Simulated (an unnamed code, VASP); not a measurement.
# HfSi4 in VASP and in the unnamed code

```xyz
5
Lattice="-2.9443 2.9443 2.9443 2.9443 -2.9443 2.9443 2.9443 2.9443 -2.9443" Properties=species:S:1:pos:R:3 pbc="T T T"
Hf    0.0000    0.0000    0.0000
Si    1.4722    1.4722   -1.4722
Si    1.4722   -1.4722    1.4722
Si   -1.4722    1.4722    1.4722
Si    1.4722    1.4722    1.4722
```

Change from the starting cell: species swapped into the MnGa4 type (Im-3m, No. 229).

Alike in both runs: functional PBE; k mesh 10 × 10 × 10; occupations gaussian, width 0.1 eV; no spin polarisation.

The unnamed code relaxed the structure, and its values are those at the end. VASP's run is a single point on that final structure, the one shown.

|  | VASP | unnamed code |
| --- | --- | --- |
| version | VASP 6.6.1 | unnamed code |
| potentials or method | VASP PAW PBE potentials, release 64 (Hf_pv, Si) | scalar-relativistic, plane waves, PAW |
| plane-wave cutoff (eV) | 520 | 420 |
| valence electrons in the cell | 26 | 42 |

```tsv
	VASP	unnamed code	unnamed code less VASP
gap on the k mesh at the Fermi level (eV)	none	none	-
pressure (GPa)	0.4	0.0	-0.44
```

A gap of «none» marks a metal or a gap that the smearing closes. With one functional, cell and mesh, what is left measures potentials, basis and numerics. VASP's potentials hold 26 valence electrons a cell and the unnamed code's 42, so a difference there can come from the potentials and not from the codes.

Spin-orbit coupling is off throughout.

How long it took:

|  | VASP | unnamed code |
| --- | --- | --- |
| wall time | not given | 73 s |
| run on | 1 core | 1 thread |
| processor | Intel Xeon Platinum 8488C (Sapphire Rapids) | Intel Xeon at 2.5 GHz (Skylake/Cascade Lake) |
| launch command | `mpirun -np 1 vasp_std > vasp.out` | `dft run input.yaml --threads 1 --pin off --max-ram 2560MiB --backend cpu --events-out ev --progress --plain --runs-dir out` |

Each time is that of a single run on a host shared with other jobs, which can slow it. The unnamed code's time covers its whole relaxation, of 4 steps. The unnamed code was a development build.
